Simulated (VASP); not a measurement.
# Fe (Im-3m) in VASP: notebook

Runs on Fe. Level: PBE. Tasks: single point.

Program: VASP 6.6.1. These are calculated values, not measurements. Logs are shortened: lines on timing, memory, paths and dates and some standing lists are left out, and cuts for length are marked.

**1. The cell of the first run**

Symmetry: Im-3m, No. 229, cubic system. Conventional cell: a = 2.886 Å, b = 2.886 Å, c = 2.886 Å, α = 90.00°, β = 90.00°, γ = 90.00°. Within 3.3 Å of Fe (site symmetry m-3m) lie 14 Fe at 2.50 to 2.89 Å.

**2. Single point, PBE, collinear spin, antiferromagnetic start**

File INCAR:

```
SYSTEM = Fe
PREC = Accurate
ENCUT = 520
EDIFF = 1E-7
ISMEAR = -1
SIGMA = 0.05
LREAL = .FALSE.
LASPH = .TRUE.
NELM = 150
ALGO = Normal
ISIF = 2
LWAVE = .FALSE.
LCHARG = .FALSE.
ISPIN = 2
MAGMOM = 3 -3
LORBIT = 11
LMAXMIX = 4
GGA = PE
NBANDS = 19
```

File KPOINTS:

```
regular mesh
0
G
  13 13 7
  0 0 0
```

File POSCAR:

```
Fe
1.0
   -1.4430000000      1.4430000000      1.4430000000
    1.4430000000     -1.4430000000      1.4430000000
    2.8860000000      2.8860000000      0.0000000000
Fe
2
Direct
    0.0000000000      0.0000000000      0.0000000000
    0.5000000000      0.5000000000      0.5000000000
```

Potentials or basis: VASP PAW PBE potentials, release 64 (Fe).

Command:

```console
> cat potpaw_PBE.64/Fe/POTCAR > POTCAR
> mpirun -np 1 vasp_std > vasp.out
```

OUTCAR:

```text
SYSTEM = Fe
   PREC = Accurate
   ENCUT = 520
   EDIFF = 1E-7
   ISMEAR = -1
   LREAL = .FALSE.
   LASPH = .TRUE.
   NELM = 150
   ISIF = 2
   ISPIN = 2
   LORBIT = 11
   GGA = PE

 ion  position               nearest neighbor table
   1  0.000  0.000  0.000-   2 2.50   2 2.50   2 2.50   2 2.50   2 2.89   2 2.89   2 2.89   2 2.89

   2  0.500  0.500  0.500-   1 2.50   1 2.50   1 2.50   1 2.50   1 2.89   1 2.89   1 2.89   1 2.89

  LATTYP: Found a base centered orthorhombic cell.
 ALAT       =     2.8860000000
 B/A-ratio  =     1.4142135624
 C/A-ratio  =     1.4142135624

  Lattice vectors:

 A1 = (  -1.4430000000,   1.4430000000,   1.4430000000)
 A2 = (   1.4430000000,  -1.4430000000,   1.4430000000)
 A3 = (   2.8860000000,   2.8860000000,   0.0000000000)

Analysis of symmetry for initial positions (statically):
=====================================================================
 Subroutine PRICEL returns following result:

  LATTYP: Found a body centered cubic cell.
 ALAT       =     2.8860000000
[... 12 lines left out ...]
 Subroutine GETGRP returns: Found  8 space group operations
 (whereof  8 operations were pure point group operations)
 out of a pool of  8 trial point group operations.

The static configuration has the point symmetry D_2h.

Analysis of symmetry for dynamics (positions and initial velocities):
=====================================================================
 Subroutine PRICEL returns following result:

  LATTYP: Found a body centered cubic cell.
 ALAT       =     2.8860000000
[... 12 lines left out ...]
 Subroutine GETGRP returns: Found  8 space group operations
 (whereof  8 operations were pure point group operations)
 out of a pool of  8 trial point group operations.

The dynamic configuration has the point symmetry D_2h.

Analysis of structural, dynamic, and magnetic symmetry:
=====================================================================
 Subroutine PRICEL returns following result:

  LATTYP: Found a body centered cubic cell.
 ALAT       =     2.8860000000
[... 12 lines left out ...]
 Subroutine GETGRP returns: Found  8 space group operations
 (whereof  8 operations were pure point group operations)
 out of a pool of  8 trial point group operations.

The overall configuration has the point symmetry D_2h.

 Subroutine INISYM returns: Found  8 space group operations
 (whereof  8 operations are pure point group operations),
 and found     2 'primitive' translations

----------------------------------------------------------------------------------------

                                     Primitive cell

  volume of cell :      12.0187

[... 103 lines left out ...]
   IALGO  =     38    algorithm
   IMIX   =      4    mixing-type and parameters
     AMIX     =   0.40;   BMIX     =  1.00
     AMIX_MAG =   1.60;   BMIX_MAG =  1.00
  volume/ion in A,a.u.               =      12.02        81.11
  Fermi-wavevector in a.u.,A,eV,Ry     =   1.429394  2.701162 27.798962  2.043166
  Thomas-Fermi vector in A             =   2.549352
   LORBIT       =     11    0 simple, 1 ext, 2 COOP (PROOUT), +10 PAW based schemes
   GGA     = PE    functional components
   LHFCALC =     F    Hartree Fock is set to
   AEXX    =    0.0000 exact exchange contribution
   IVDW    =     0    specifies the selected vdW correction
   LEPSILON=     F    determine dielectric tensor
   LRPA    =     F    only Hartree local field effects (RPA)
 spin polarized calculation
  energy-cutoff  :      520.00
  volume of cell :       24.04
 maximum number of plane-waves:       660
   NGX =  9   NGY =  9   NGZ = 15

 number of electron      15.9999993 magnetization       0.0000000

 number of electron      15.9999993 magnetization      -0.0000000

 Free energy of the ion-electron system (eV)
  ---------------------------------------------------
  ext. energy  EPLUGINS =         0.00000000
  ---------------------------------------------------
  free energy    TOTEN  =       -16.00813547 eV

  energy without entropy =      -15.97962865  energy(sigma->0) =      -15.99388206

 E-fermi :   5.5784     XC(G=0): -12.8121

 val. band max:        5.5661127923   @ k =   0.4615   0.3846   0.4286
 cond. band min:       5.5794394025   @ k =  -0.4615   0.0769   0.4286
 fundamental gap:      0.0133266102
 Fermi energy:         5.5783729229

 spin component 1

 k-point     1 :       0.0000    0.0000    0.0000
  band No.  band energies     occupation
      1      -2.7698      1.00000
      2       1.0592      1.00000
      3       2.5412      1.00000
      4       3.5566      1.00000
      5       3.7234      1.00000
      6       4.1402      1.00000
[... 517 lines left out ...]
     18      25.8413      0.00000
     19      27.0991      0.00000

 [... further k-points ...]

 spin component 2

 k-point     1 :       0.0000    0.0000    0.0000
  band No.  band energies     occupation
      1      -2.7698      1.00000
      2       1.0592      1.00000
      3       2.5412      1.00000
      4       3.5566      1.00000
      5       3.7234      1.00000
      6       4.1402      1.00000
[... 517 lines left out ...]
     18      25.8413      0.00000
     19      27.0991      0.00000

 [... further k-points ...]
[... 5 lines left out ...]
  --------------------------------------------------------------------------------------
  -------------------------------------------------------------------------------------
  Total       -1.8851331     -1.8851331     -0.7991879      0.8978769      0.0000000      0.0000000
  in kB     -125.6503239   -125.6503239    -53.2685076     59.8464487      0.0000000      0.0000000
  external PRESSURE =    -101.5230518 kB  Pullay stress =       0.0000000 kB

 VOLUME and BASIS-vectors are now :
 -----------------------------------------------------------------------------
  energy-cutoff  :      520.00
  volume of cell :       24.04
      direct lattice vectors                 reciprocal lattice vectors
    -1.443000000  1.443000000  1.443000000    -0.173250173  0.173250173  0.346500347
     1.443000000 -1.443000000  1.443000000     0.173250173 -0.173250173  0.346500347
     2.886000000  2.886000000  0.000000000     0.173250173  0.173250173  0.000000000

 POSITION                                       TOTAL-FORCE (eV/Angst)
 -----------------------------------------------------------------------------------
      0.00000      0.00000      0.00000        -0.000000     -0.000000      0.000000
      1.44300      1.44300      1.44300         0.000000      0.000000     -0.000000
 -----------------------------------------------------------------------------------
    total drift:                                0.000000     -0.000000      0.000000

  FREE ENERGIE OF THE ION-ELECTRON SYSTEM (eV)
  ---------------------------------------------------
  free  energy   TOTEN  =       -16.0081354736 eV

  energy  without entropy=      -15.9796286451  energy(sigma->0) =      -15.99388206

 total charge

# of ion       s       p       d       tot
------------------------------------------
    1        0.470   0.510   6.171   7.151
    2        0.470   0.510   6.171   7.151
--------------------------------------------------
tot          0.940   1.020  12.343  14.303

 magnetization (x)

# of ion       s       p       d       tot
------------------------------------------
    1        0.015   0.030   2.105   2.150
    2       -0.015  -0.030  -2.105  -2.150
--------------------------------------------------
tot          0.000   0.000  -0.000  -0.000
```

It took 3.2 min on 1 thread of Intel Xeon Platinum 8375C at 2.90GHz (Ice Lake), shared host; peak memory 0.23 GiB.

What came out:

| Property | Result |
| --- | --- |
| Free energy | -16.0081 eV |
| Pressure | -10.2 GPa |
| Band gap on the k mesh | zero (filled and empty bands overlap) |
| Net moment | 0.00 μB per cell |
| Site moments | Fe +2.15, -2.15 μB |
| Valence electrons inside the program's atomic spheres | Fe 7.15 |

Caveat: the stress differs along the axes, from -13 to -5 GPa; the antiferromagnetic order is the one typed at the start, and another may lie lower.

**3. Single point, PBE, collinear spin, antiferromagnetic start**

File INCAR:

```
SYSTEM = Fe
ALGO = Normal
EDIFF = 1E-7
ENCUT = 520
GGA = PE
ISIF = 2
ISMEAR = -1
ISPIN = 2
LASPH = .TRUE.
LCHARG = .TRUE.
LELF = .TRUE.
LMAXMIX = 4
LORBIT = 11
LREAL = .FALSE.
LVHAR = .TRUE.
LWAVE = .FALSE.
MAGMOM = 2.1 -2.1
NBANDS = 19
NELM = 150
PREC = Accurate
SIGMA = 0.05
```

File KPOINTS:

```
k-points
0
G
  13 13 7
  0 0 0
```

POSCAR is that of step 2.

Potentials or basis: VASP PAW PBE potentials, release 64 (Fe).

Command:

```console
> cat potpaw_PBE.64/Fe/POTCAR > POTCAR
> mpirun -np 1 vasp_std > vasp.out
```

Run time: 4.3 min. Hardware: 1 thread of Intel Xeon Platinum 8375C at 2.90GHz (Ice Lake), shared host; peak memory 0.23 GiB.

It converged, with:

| Item | Value |
| --- | --- |
| Free energy | -16.0081 eV |
| Pressure | -10.2 GPa |
| Band gap on the k mesh | zero (filled and empty bands overlap) |
| Net moment | 0.00 μB per cell |
| Site moments | Fe +2.15, -2.15 μB |
| Valence electrons inside the program's atomic spheres | Fe 7.15 |

Stress tensor (GPa, compression positive):
```
-12.56   5.98   0.00
  5.98 -12.56   0.00
  0.00   0.00  -5.32
```

Levels at points of the mesh, in eV from the Fermi level:
Spin up:
```csv
k point,band 4,band 5,band 6,band 7,band 8,band 9,band 10,band 11,band 12,band 13
"(0.00, 0.00, 0.00)",-2.02,-1.86,-1.44,-1.17,-0.99,0.23,1.10,1.28,1.30,7.19
```
Spin down:
```tsv
k point	band 6	band 7	band 8	band 9	band 10	band 11
(0.00, 0.00, 0.00)	-1.44	-1.17	-0.99	0.23	1.10	1.28
```

Caveat: the stress differs along the axes, from -13 to -5 GPa; the antiferromagnetic order is the one typed at the start, and another may lie lower.
